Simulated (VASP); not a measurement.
Here is a VASP 6.6.1 calculation.

The input INCAR:

```
SYSTEM = K
PREC = Accurate
ENCUT = 500
EDIFF = 1E-6
ISMEAR = -1
SIGMA = 0.1
LREAL = .FALSE.
LASPH = .TRUE.
NELM = 120
ALGO = Normal
ISIF = 2
LWAVE = .FALSE.
LCHARG = .FALSE.
GGA = PS
NBANDS = 16
GGA_COMPAT = .FALSE.
```

KPOINTS

```
Automatic mesh
0
G
  6 6 3
  0 0 0
```

File POSCAR:

```
K
1.0
    4.6748049447      0.0000000000      0.0000000000
   -2.3374024723      4.0484998398      0.0000000000
    0.0000000000      0.0000000000      7.5812827746
K
2
Direct
    0.3333333333      0.6666666667      0.2500000000
    0.6666666667      0.3333333333      0.7500000000
```

Potentials or basis: VASP PAW PBE potentials, release 64 (K_sv).

Run with:

```console
$ cat potpaw_PBE.64/K_sv/POTCAR > POTCAR
$ mpirun -np 1 vasp_std > vasp.out
```

Q: What does it give for the band gap on the k mesh?

A: Zero (bands 9 and 10 overlap by 1.89 eV).

Q: Predict the pressure.

A: 0.0 GPa.

Caveat: the PAW data sets were made with another functional, which shifts forces and pressure a little.

Timing: the PBEsol single point behind this (2 atoms in its input) took 32 s of wall time on one MPI rank of Intel Xeon (Emerald Rapids). The host was shared, so the time is rough.
